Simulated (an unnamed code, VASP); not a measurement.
## One calculation of TaH, two programs

```
Ta H
1.0
     1.75952   -2.42349   -0.00020
     1.76002    2.42384    0.00039
     0.00140    0.00225    9.70847
Ta H
4 4
Direct
  0.99999 0.49997 0.25000
  0.00001 0.50005 0.75000
  0.50001 0.00002 0.00000
  0.49997 0.00000 0.50000
  0.99985 0.99975 0.37499
  0.99992 0.99986 0.87498
  0.00015 0.00013 0.12502
  0.00010 0.00023 0.62502
```

Change from the starting cell: cell x2, atoms moved at random (sigma 0.15 Å) and cell strained at random (1.5 %), then relaxed without symmetry.

Alike in both runs: functional PBE; k mesh 8 × 8 × 2; occupations gaussian, width 0.2 eV; no spin polarisation.

The unnamed code relaxed the structure, and its values are those at the end. VASP's run is a single point on that final structure, the one shown.

|  | VASP | unnamed code |
| --- | --- | --- |
| version | VASP 6.6.1 | unnamed code |
| potentials or method | VASP PAW PBE potentials, release 64 (Ta_pv, H) | scalar-relativistic, plane waves, PAW |
| plane-wave cutoff (eV) | 520 | 420 |
| valence electrons in the cell | 48 | 56 |

The unnamed code gave:

```
gap on the k mesh at the Fermi level (eV) : none
pressure (GPa)                            : 0.1
```

Task: What did VASP give for the same quantities?

Result: gap on the k mesh at the Fermi level (eV): none; pressure (GPa): 0.2.

A gap of «none» marks a metal or a gap that the smearing closes. VASP's potentials hold 48 valence electrons a cell and the unnamed code's 56, so a difference there can come from the potentials and not from the codes.

Spin-orbit coupling is off throughout.

Time and hardware:

|  | unnamed code | VASP |
| --- | --- | --- |
| wall time | 99 s | not given |
| run on | 1 thread | 1 core |
| processor | AMD EPYC 7R43 (Zen 3) | Intel Xeon Platinum 8488C (Sapphire Rapids) |
| launch command | `dft run input.yaml --threads 1 --pin off --max-ram 2560MiB --backend cpu --events-out ev --progress --plain --runs-dir out` | `mpirun -np 1 vasp_std > vasp.out` |

Each run was timed once on a host shared with other jobs, which can slow it. The unnamed code's time covers its whole relaxation, of 7 steps. The unnamed code was a development build. These times show the scale of the cost.
